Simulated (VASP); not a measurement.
Input of a VASP 6.6.1 run:

The input INCAR:

```
PREC = Accurate ; ENCUT = 520
EDIFF = 1E-6 ; ISMEAR = 0
SIGMA = 0.1 ; LREAL = F
LASPH = T ; NELM = 100
ALGO = Normal ; ISIF = 2
LWAVE = F ; LCHARG = T
GGA = PE ; LELF = T
LVHAR = T ; NBANDS = 58
```

KPOINTS

```
Automatic mesh
0
Gamma
  4 4 4
```

File POSCAR:

```
Hg
1.0
    5.3955253262     -3.6849197844      0.1598057315
    5.3955253262      3.6849197844      0.1598057315
   -2.0928198913      0.0000000000      5.7380220571
Hg
8
Direct
    0.8208259313      0.8208259313      0.2718503334
    0.1791740687      0.1791740687      0.7281496666
    0.3074618438      0.3074618438      0.2578529316
    0.6925381562      0.6925381562      0.7421470684
    0.8039401212      0.3234799921      0.2645604746
    0.6765200079      0.1960598788      0.7354395254
    0.1960598788      0.6765200079      0.7354395254
    0.3234799921      0.8039401212      0.2645604746
```

Potentials or basis: VASP PAW PBE potentials, release 64 (Hg).

Command:

```console
$ cat potpaw_PBE.64/Hg/POTCAR > POTCAR
$ mpirun -np 1 vasp_std > vasp.out
```

Problem. What does it give for the band gap on the k mesh?

Solution. Zero (bands 48 and 49 overlap by 1.26 eV).

Problem. Estimate the largest force.

Solution. 0.026 eV/Å.

Problem. What does it give for the pressure?

Solution. 0.1 GPa.

Forces on the atoms (eV/Å):
```
Hg   0.003  0.000 -0.005
Hg  -0.003  0.000  0.005
Hg   0.000  0.000 -0.008
Hg   0.000  0.000  0.008
Hg   0.016 -0.021 -0.001
Hg  -0.016 -0.021  0.001
Hg  -0.016  0.021  0.001
Hg   0.016  0.021 -0.001
```

Caveat: spin-orbit coupling is left out, which moves the levels of the heavy elements.

Time and hardware: the PBE single point behind this (8 atoms in its input) took 2.9 min of wall time on one MPI rank of Intel Xeon 6975P-C (Granite Rapids). The host was shared with other jobs.
